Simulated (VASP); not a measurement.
# Hg (P6_3/mmc) in VASP: notebook

Hg is run at these levels: PBEsol; tasks: relaxation of cell and atoms, single point.

Program: VASP 6.6.1. These are calculated values, not measurements. Logs are shortened: lines on timing, memory, paths and dates and some standing lists are left out, and cuts for length are marked.

## 1. The cell of the first run

The structure is hexagonal, space group P6_3/mmc (No. 194). Conventional cell: a = 3.100 Å, b = 3.100 Å, c = 5.533 Å, α = 90.00°, β = 90.00°, γ = 120.00°. Hg (site symmetry -6m2) has 12 Hg at 3.10 to 3.29 Å within 4.1 Å.

## 2. Relaxation of cell and atoms, PBEsol

INCAR

```
  PREC = Accurate
  ENCUT = 500
  EDIFF = 1E-7
  ISMEAR = 0
  SIGMA = 0.1
  LREAL = False
  LASPH = True
  NELM = 120
  ALGO = Normal
  ISIF = 3
  LWAVE = False
  LCHARG = False
  GGA = PS
  IBRION = 2
  NSW = 80
  EDIFFG = -0.01
  GGA_COMPAT = False
  NELMIN = 4
```

KPOINTS

```
Automatic mesh
0
Gamma
  18 18 8
```

POSCAR

```
Hg
1.0
    3.0999515432      0.0000000000      0.0000000000
   -1.5499757716      2.6846367869      0.0000000000
    0.0000000000      0.0000000000      5.5330120765
Hg
2
Direct
    0.3333333333      0.6666666667      0.2500000000
    0.6666666667      0.3333333333      0.7500000000
```

Potentials or basis: VASP PAW PBE potentials, release 64 (Hg).

Launch:

```sh
$ cat potpaw_PBE.64/Hg/POTCAR > POTCAR
$ mpirun -np 1 vasp_std > vasp.out
```

OUTCAR:

```text
PREC = Accurate
   ENCUT = 500
   EDIFF = 1E-7
   ISMEAR = 0
   LREAL = False
   LASPH = True
   NELM = 120
   ISIF = 3
   GGA = PS
   IBRION = 2
   NSW = 80
   EDIFFG = -0.01
   NELMIN = 4

 ion  position               nearest neighbor table
   1  0.333  0.667  0.250-   2 3.29   2 3.29   2 3.29   2 3.29   2 3.29   2 3.29
   2  0.667  0.333  0.750-   1 3.29   1 3.29   1 3.29   1 3.29   1 3.29   1 3.29

  LATTYP: Found a hexagonal cell.
 ALAT       =     3.0999515432
 C/A-ratio  =     1.7848705050

  Lattice vectors:

 A1 = (   3.0999515432,   0.0000000000,   0.0000000000)
 A2 = (  -1.5499757716,   2.6846367869,   0.0000000000)
 A3 = (   0.0000000000,   0.0000000000,   5.5330120765)

Analysis of symmetry for initial positions (statically):
=====================================================================
 Subroutine PRICEL returns:
 Original cell was already a primitive cell.

 Routine SETGRP: Setting up the symmetry group for a
 hexagonal supercell.

 Subroutine GETGRP returns: Found 24 space group operations
 (whereof 12 operations were pure point group operations)
 out of a pool of 24 trial point group operations.

The static configuration has the point symmetry D_3d.
 The point group associated with its full space group is D_6h.

Analysis of symmetry for dynamics (positions and initial velocities):
=====================================================================
 Subroutine PRICEL returns:
 Original cell was already a primitive cell.

 Routine SETGRP: Setting up the symmetry group for a
 hexagonal supercell.

 Subroutine GETGRP returns: Found 24 space group operations
 (whereof 12 operations were pure point group operations)
 out of a pool of 24 trial point group operations.

The dynamic configuration has the point symmetry D_3d.
 The point group associated with its full space group is D_6h.

 Subroutine INISYM returns: Found 24 space group operations
 (whereof 12 operations are pure point group operations),
 and found     1 'primitive' translations

----------------------------------------------------------------------------------------

                                     Primitive cell

  volume of cell :      46.0471

  direct lattice vectors                    reciprocal lattice vectors
     3.099951543  0.000000000  0.000000000     0.322585688  0.186244934  0.000000000
    -1.549975772  2.684636787  0.000000000     0.000000000  0.372489867  0.000000000
     0.000000000  0.000000000  5.533012077     0.000000000  0.000000000  0.180733385

  length of vectors
     3.099951543  3.099951543  5.533012077     0.372489867  0.372489867  0.180733385

  position of ions in fractional coordinates (direct lattice)
     0.333333333  0.666666667  0.250000000
     0.666666667  0.333333333  0.750000000

  ion indices of the primitive-cell ions
   primitive index   ion index
                 1           1
                 2           2

----------------------------------------------------------------------------------------

 KPOINTS: Automatic mesh

Automatic generation of k-mesh.
 Grid dimensions read from file:
 generate k-points for:   18   18    8

 Generating k-lattice:

  Cartesian coordinates                     Fractional coordinates (reciprocal lattice)
     0.017921427  0.010346941  0.000000000     0.055555556 -0.000000000  0.000000000
     0.000000000  0.020693882  0.000000000     0.000000000  0.055555556  0.000000000
     0.000000000  0.000000000  0.022591673     0.000000000  0.000000000  0.125000000

  Length of vectors
     0.020693882  0.020693882  0.022591673

  Shift w.r.t. Gamma in fractional coordinates (k-lattice)
     0.000000000  0.000000000  0.000000000

 Subroutine IBZKPT returns following result:
 ===========================================

 Found    185 irreducible k-points:

 Following reciprocal coordinates:
            Coordinates               Weight
  0.000000  0.000000  0.000000      1.000000
  0.055556  0.000000  0.000000      6.000000
  0.111111  0.000000  0.000000      6.000000
  0.166667  0.000000  0.000000      6.000000
  0.222222  0.000000  0.000000      6.000000
  0.277778  0.000000  0.000000      6.000000
[... 16 lines left out ...]
  0.333333  0.111111  0.000000     12.000000
  0.388889  0.111111  0.000000     12.000000
 [... further k-points ...]
   k-points           NKPTS =    185   k-points in BZ     NKDIM =    185   number of bands    NBANDS=     16
   number of dos      NEDOS =    301   number of ions     NIONS =      2
   total plane-waves  NPLWV =  23040
   dimension x,y,z NGX =    24 NGY =   24 NGZ =   40
   dimension x,y,z NGXF=    48 NGYF=   48 NGZF=   80
   ions per type =               2
   NGX,Y,Z   is equivalent  to a cutoff of  12.87, 12.87, 12.02 a.u.
   NGXF,Y,Z  is equivalent  to a cutoff of  25.74, 25.74, 24.04 a.u.
 SYSTEM =  unknown system
   PREC   = accura    normal or accurate (medium, high low for compatibility)
   ISTART =      0    job   : 0-new  1-cont  2-samecut
   ICHARG =      2    charge: 1-file 2-atom 10-const
   ISPIN  =      1    spin polarized calculation?
   LNONCOLLINEAR =      F non collinear calculations
   LSORBIT =      F    spin-orbit coupling
   LASPH  =      T    aspherical Exc in radial PAW
   ENCUT  =  500.0 eV  36.75 Ry    6.06 a.u.   5.65  5.65 10.09*2*pi/ulx,y,z
   NELM   =    120;   NELMIN=  4; NELMDL= -5     # of ELM steps
   EDIFF  = 0.1E-06   stopping-criterion for ELM
   LREAL  =      F    real-space projection
   EDIFFG = -.1E-01   stopping-criterion for IOM
   NSW    =     80    number of steps for IOM
   IBRION =      2    ionic relax: 0-MD 1-quasi-New 2-CG
   NFREE  =      1    steps in history (QN), initial steepest desc. (CG)
   ISIF   =      3    stress and relaxation
   ISYM   =      2    0-nonsym 1-usesym 2-fastsym
   POTIM  = 0.5000    time-step for ionic-motion
   TEBEG  =    0.0;   TEEND  =   0.0 temperature during run
   PSTRESS=    0.0 pullay stress
   NELECT =      24.0000    total number of electrons
   NUPDOWN=      -1.0000    fix difference up-down
   EMIN   =  10.00;   EMAX   =-10.00  energy-range for DOS
   EFERMI =   0.00;   METHOD = LEGACY
   ISMEAR =     0;   SIGMA  =   0.10  broadening in eV -4-tet -1-fermi 0-gaus
   EFERMI_NEDOS =   21; number of points for ismear=-14 and -15
   IALGO  =     38    algorithm
   IMIX   =      4    mixing-type and parameters
     AMIX     =   0.40;   BMIX     =  1.00
     AMIX_MAG =   1.60;   BMIX_MAG =  1.00
  volume/ion in A,a.u.               =      23.02       155.37
  Fermi-wavevector in a.u.,A,eV,Ry     =   1.317482  2.489679 23.616418  1.735758
  Thomas-Fermi vector in A             =   2.447520
   LORBIT       =      0    0 simple, 1 ext, 2 COOP (PROOUT), +10 PAW based schemes
   GGA     = PS    functional components
   LHFCALC =     F    Hartree Fock is set to
   AEXX    =    0.0000 exact exchange contribution
   IVDW    =     0    specifies the selected vdW correction
   LEPSILON=     F    determine dielectric tensor
   LRPA    =     F    only Hartree local field effects (RPA)
 conjugate gradient relaxation of ions
 non-spin polarized calculation
 Gauss-broadening in eV      SIGMA  =   0.10
  energy-cutoff  :      500.00
  volume of cell :       46.05
 maximum number of plane-waves:      1184
 NGX is ok and might be reduce to    24
   NGX = 11   NGY = 11   NGZ = 21

--------------------------------------- Ionic step        1  -------------------------------------------

 number of electron      23.9999993 magnetization

 Free energy of the ion-electron system (eV)
  ---------------------------------------------------
  ext. energy  EPLUGINS =         0.00000000
  ---------------------------------------------------
  free energy    TOTEN  =        -1.06923576 eV

  energy without entropy =       -1.06483376  energy(sigma->0) =       -1.06703476

------------------------ aborting loop because EDIFF is reached ----------------------------------------

  FORCE on cell =-STRESS in cart. coord.  units (eV):
  Direction    XX          YY          ZZ          XY          YZ          ZX
  --------------------------------------------------------------------------------------
  -------------------------------------------------------------------------------------
  Total        0.4401054      0.4401054      0.1877055     -0.0000000      0.0000000      0.0000000
  in kB       15.3131757     15.3131757      6.5310874     -0.0000000      0.0000000      0.0000000
  external PRESSURE =      12.3858130 kB  Pullay stress =       0.0000000 kB
[... 89 lines left out ...]
  FREE ENERGIE OF THE ION-ELECTRON SYSTEM (eV)
  ---------------------------------------------------
  free  energy   TOTEN  =        -1.0766943319 eV

  energy  without entropy=       -1.0722591445  energy(sigma->0) =       -1.07447674

[... ionic steps 4 to 19 ...]

--------------------------------------- Ionic step       20  -------------------------------------------

 number of electron      24.0000010 magnetization

------------------------ aborting loop because EDIFF is reached ----------------------------------------

  FORCE on cell =-STRESS in cart. coord.  units (eV):
  Direction    XX          YY          ZZ          XY          YZ          ZX
  --------------------------------------------------------------------------------------
  -------------------------------------------------------------------------------------
  Total       -0.0643024     -0.0643024     -0.0161110     -0.0000000     -0.0000000      0.0000000
  in kB       -2.0938940     -2.0938940     -0.5246272     -0.0000000     -0.0000000      0.0000000
  external PRESSURE =      -1.5708050 kB  Pullay stress =       0.0000000 kB
[... 57 lines left out ...]
  energy  without entropy=       -1.0999162079  energy(sigma->0) =       -1.10133881

--------------------------------------- Ionic step       22  -------------------------------------------

 number of electron      24.0000006 magnetization

 Free energy of the ion-electron system (eV)
  ---------------------------------------------------
  ext. energy  EPLUGINS =         0.00000000
  ---------------------------------------------------
  free energy    TOTEN  =        -1.10297473 eV

  energy without entropy =       -1.10002433  energy(sigma->0) =       -1.10149953

 E-fermi :   2.3010     XC(G=0): -10.8443

 val. band max:        2.2964264290   @ k =   0.2222   0.1667   0.1250
 cond. band min:       2.3055824486   @ k =   0.3333   0.3333   0.0000
 fundamental gap:      0.0091560195
 Fermi energy:         2.3009519163

 k-point     1 :       0.0000    0.0000    0.0000
  band No.  band energies     occupation
      1      -6.6049      2.00000
      2      -5.4676      2.00000
      3      -4.6655      2.00000
      4      -4.6655      2.00000
      5      -4.5365      2.00000
      6      -4.5365      2.00000
[... 8 lines left out ...]
     15      11.8796      0.00000
     16      13.7380      0.00000
[... 420 lines left out ...]
  band No.  band energies     occupation
      1      -5.3634      2.00000
      2      -5.3060      2.00000
      3      -5.2553      2.00000
      4      -4.9135      2.00000
      5      -4.2311      2.00000
      6      -4.1465      2.00000
[... 8 lines left out ...]
     15       6.8119      0.00000
     16       8.2773      0.00000

 [... further k-points ...]
[... 5 lines left out ...]
  --------------------------------------------------------------------------------------
  -------------------------------------------------------------------------------------
  Total       -0.0074831     -0.0074831      0.0029281     -0.0000000     -0.0000000     -0.0000000
  in kB       -0.2455837     -0.2455837      0.0960955     -0.0000000     -0.0000000     -0.0000000
  external PRESSURE =      -0.1316906 kB  Pullay stress =       0.0000000 kB
[... 17 lines left out ...]
  FREE ENERGIE OF THE ION-ELECTRON SYSTEM (eV)
  ---------------------------------------------------
  free  energy   TOTEN  =        -1.1029747277 eV

  energy  without entropy=       -1.1000243284  energy(sigma->0) =       -1.10149953

 reached required accuracy - stopping structural energy minimisation
```

Wall time 7.6 min (1 thread of Intel Xeon 6975P-C (Granite Rapids), shared host); peak memory 0.25 GiB.

Results:

```yaml
Free_energy: -1.1030 eV
Relaxed_volume: 24.41 Å³/atom
Relaxed_cell: a = 3.485 Å, b = 3.485 Å, c = 4.642 Å, α = 90.00°, β = 90.00°, γ = 120.00°
Space_group_after_relaxing_to_0.1_Å: P6_3/mmc (No. 194)
Energy_gained_by_relaxing: 16.9 meV/atom
Ionic_steps: 22
Pressure_after_relaxing: 0.0 GPa
Band_gap_on_the_k_mesh: zero (bands 12 and 13 overlap by 1.59 eV)
```

The path:
```
step  energy change (eV)  largest force (eV/Å)  pressure (GPa)  volume (Å³)
   1              0.0000                0.0000            1.24        46.05
   2             -0.0067                0.0000            0.30        47.24
   3             -0.0075                0.0000           -0.14        47.88
   4             -0.0086                0.0000           -0.12        47.87
   5             -0.0123                0.0000           -0.03        47.84
   6             -0.0195                0.0000            0.22        47.74
   7             -0.0184                0.0000            0.54        47.34
   8             -0.0199                0.0000            0.19        47.82
   9             -0.0209                0.0000           -0.25        48.50
  10             -0.0226                0.0000           -1.04        49.85
  11             -0.0229                0.0000           -1.10        49.94
  12             -0.0236                0.0000           -1.20        50.21
  13             -0.0240                0.0000           -1.30        50.73
  14             -0.0240                0.0000           -1.27        50.54
  15             -0.0249                0.0000           -1.20        50.47
  16             -0.0273                0.0000           -1.06        50.28
  17             -0.0309                0.0000           -0.74        49.89
  18             -0.0331                0.0000           -0.05        49.10
  19             -0.0332                0.0000           -0.19        49.24
  20             -0.0333                0.0000           -0.16        49.20
  21             -0.0335                0.0000           -0.08        49.07
  22             -0.0337                0.0000           -0.01        48.82
```

Final structure:
```cif
data_structure
_symmetry_space_group_name_H-M 'P 1'
_symmetry_Int_Tables_number 1
_cell_length_a 3.4849
_cell_length_b 3.4849
_cell_length_c 4.6418
_cell_angle_alpha 90.000
_cell_angle_beta 90.000
_cell_angle_gamma 120.000
_cell_volume 48.82
loop_
_atom_site_label
_atom_site_type_symbol
_atom_site_fract_x
_atom_site_fract_y
_atom_site_fract_z
_atom_site_occupancy
Hg1 Hg 0.33333 0.66667 0.25000 1
Hg2 Hg 0.66667 0.33333 0.75000 1
```

Caveat: a cell axis changed by over 15 % at a fixed basis, so the end point is rough; the PAW data sets were made with another functional, which shifts forces and pressure a little; spin-orbit coupling is left out, which moves the levels of the heavy elements.

## 3. Single point, PBEsol

This run uses another cell than the first one, of 17.65 Å³/atom.

INCAR

```
PREC = Accurate
ENCUT = 550
EDIFF = 1E-6
ISMEAR = 0
SIGMA = 0.1
LREAL = False
LASPH = True
NELM = 120
ALGO = Normal
ISIF = 2
LWAVE = False
LCHARG = False
GGA = PS
NBANDS = 27
GGA_COMPAT = False
```

KPOINTS

```
regular mesh
0
Gamma
  6 6 4
```

POSCAR

```
Hg
1.0
    2.7757455596      0.0000000000      0.0000000000
   -1.3878727798      2.4038661691      0.0000000000
    0.0000000000      0.0000000000      5.2892916390
Hg
2
Direct
    0.3333333333      0.6666666667      0.2500000000
    0.6666666667      0.3333333333      0.7500000000
```

Potentials or basis: VASP PAW PBE potentials, release 64 (Hg_sv_GW).

Launch:

```sh
$ cat potpaw_PBE.64/Hg_sv_GW/POTCAR > POTCAR
$ mpirun -np 1 vasp_std > vasp.out
```

Run time: 18 s. Hardware: 1 thread of Intel Xeon Platinum 8488C (Sapphire Rapids), shared host; peak memory 0.17 GiB.

The run converged. Its results:

| Quantity | Value |
| --- | --- |
| Free energy | -0.3099 eV |
| Pressure | 31.4 GPa |
| Band gap on the k mesh | zero (bands 20 and 21 overlap by 3.97 eV) |

Stress tensor (GPa, compression positive):
```
35.90  0.00  0.00
 0.00 35.90  0.00
 0.00  0.00 22.46
```

Levels at points of the mesh, in eV from the Fermi level:
```
           k point  band 18  band 19  band 20  band 21  band 22  band 23
(0.00, 0.00, 0.00)    -7.01    -7.01    -4.66    -3.41    10.21    12.78
(0.50, 0.00, 0.00)    -6.33    -3.11    -2.00     1.48     2.75     3.24
(0.00, 0.00, 0.50)    -7.28    -7.28    -7.28     4.10     4.10    13.07
(0.50, 0.00, 0.50)    -6.36    -2.59    -2.59     0.06     0.06     8.24
```

Caveat: the k points lie up to 0.44 Å⁻¹ apart, too coarse for converged energies and pressures of a metal; the PAW data sets were made with another functional, which shifts forces and pressure a little; spin-orbit coupling is left out, which moves the levels of the heavy elements.

The gap in the log of VASP goes by the Fermi energy; the results here count the filled bands.